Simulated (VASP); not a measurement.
Set up this calculation in VASP 6.6.1, as the native input.

| Property | Result |
| --- | --- |
| Task | single point |
| Functional | PBE |
| Potentials or basis | VASP PAW PBE potentials, release 64 (Mg, O) |
| Cutoff | 520 eV |
| k mesh | 12 × 12 × 1 |
| Occupations | gaussian, width 0.05 eV |
| Spin | no spin polarisation |
| Dipole correction | yes |
| Further INCAR settings | ALGO = Normal; EDIFF = 1e-06; NBANDS = 26; NELMDL = -8 |

The structure of MgO lies in POSCAR:

```
MgO
1.0
    3.0083412158      0.0000000000      0.0000000000
    0.0000000000      3.0083412158      0.0000000000
    0.0000000000      0.0000000000     27.9786573035
Mg O
4 4
Direct
    0.0000000000      0.0000000000      0.1751992497
    0.5000000000      0.5000000000      0.2501775968
    1.0000000000      1.0000000000      0.3266089144
    0.5000000000      0.5000000000      0.4016049924
    0.5000000000      0.5000000000      0.1734325622
    0.0000000000      1.0000000000      0.2505240771
    0.5000000000      0.5000000000      0.3262665337
    0.0000000000      1.0000000000      0.4033643356
```

These files were run (other wordings do the same):

INCAR

```
SYSTEM = MgO
PREC     = Accurate       ! precision mode
ENCUT    = 520            ! plane-wave cutoff, eV
EDIFF    = 1E-6           ! SCF threshold, eV
ISMEAR   = 0              ! smearing method
SIGMA    = 0.05           ! smearing width, eV
LREAL    = .False.        ! projectors in reciprocal space
LASPH    = .True.         ! aspherical terms in the spheres
NELM     = 120            ! most SCF steps
ALGO     = Normal         ! electronic algorithm
ISIF     = 2              ! what is computed and relaxed
LWAVE    = .False.        ! write WAVECAR
LCHARG   = .False.        ! write CHGCAR
LDIPOL   = .True.       
IDIPOL   = 3            
DIPOL    = 0.5 0.5 0.288
GGA      = PE             ! functional
NBANDS   = 26             ! bands
GGA_COMPAT= .False.      
NELMDL   = -8
```

KPOINTS

```
regular mesh
0
Gamma
  12 12 1
  0 0 0
```

Potentials or basis: VASP PAW PBE potentials, release 64 (Mg, O).

Command:

```sh
$ cat potpaw_PBE.64/Mg/POTCAR potpaw_PBE.64/O/POTCAR > POTCAR
$ mpirun -np 1 vasp_std > vasp.out
```

It gave:

```json
{"Largest force": "0.033 eV/Å", "Band gap on the k mesh": "3.50 eV"}
```

It took 5.6 min on 1 thread of Intel Xeon 8481C, on a shared host, peak memory 0.42 GiB.
